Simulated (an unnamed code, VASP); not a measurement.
# Two plane-wave programs on TaN

```
Ta N
1.0
     0.00000    2.14535    2.17427
     2.14535    0.00000    2.17427
     2.14535    2.14535    0.00000
Ta N
1 1
Direct
  0.49782 0.50218 0.50218
  0.02817 0.97183 0.97183
```

Change from the starting cell: mode 4 frozen in at -0.122 Å, equal normal strain along x and y -0.0133.

Alike in both runs: task single point; functional LDA; k mesh 18 × 18 × 18; occupations gaussian, width 0.15 eV; no spin polarisation.

|  | VASP | unnamed code |
| --- | --- | --- |
| version | VASP 6.6.1 | unnamed code |
| potentials or method | VASP PAW LDA potentials, release 64 (Ta_sv_GW, N) | scalar-relativistic, plane waves, PAW |
| plane-wave cutoff (eV) | 700 | 520 |
| valence electrons in the cell | 18 | 18 |

The unnamed code gave:

- gap on the k mesh at the Fermi level (eV): none
- pressure (GPa): 14.4
- traceless stress, the component that is largest in VASP (GPa): 10.40
- rms of the force components (eV/Å): 0.916

Task: What did VASP give for the same quantities?

Result: gap on the k mesh at the Fermi level (eV): none; pressure (GPa): 15.7; traceless stress, the component that is largest in VASP (GPa): 10.55; rms of the force components (eV/Å): 0.935.

LDA's correlation is that of Perdew and Zunger in VASP and of Perdew and Wang (1992) in the unnamed code. Atom by atom the forces differ by 0.019 eV/Å (rms over components). A gap of «none» marks a metal or a gap that the smearing closes.

Neither program's run includes spin-orbit coupling.

How long it took:

- unnamed code: 13 s of wall time on 1 thread of an Intel Xeon 6975P-C (Granite Rapids), started by `dft run input.yaml --threads 1 --pin off --max-ram 2048MiB --backend cpu --events-out ev --progress --plain --runs-dir out`.

Each run was timed once on a shared host, so it is rough. A run may also have computed things that aren't shown. The unnamed code was a development build.
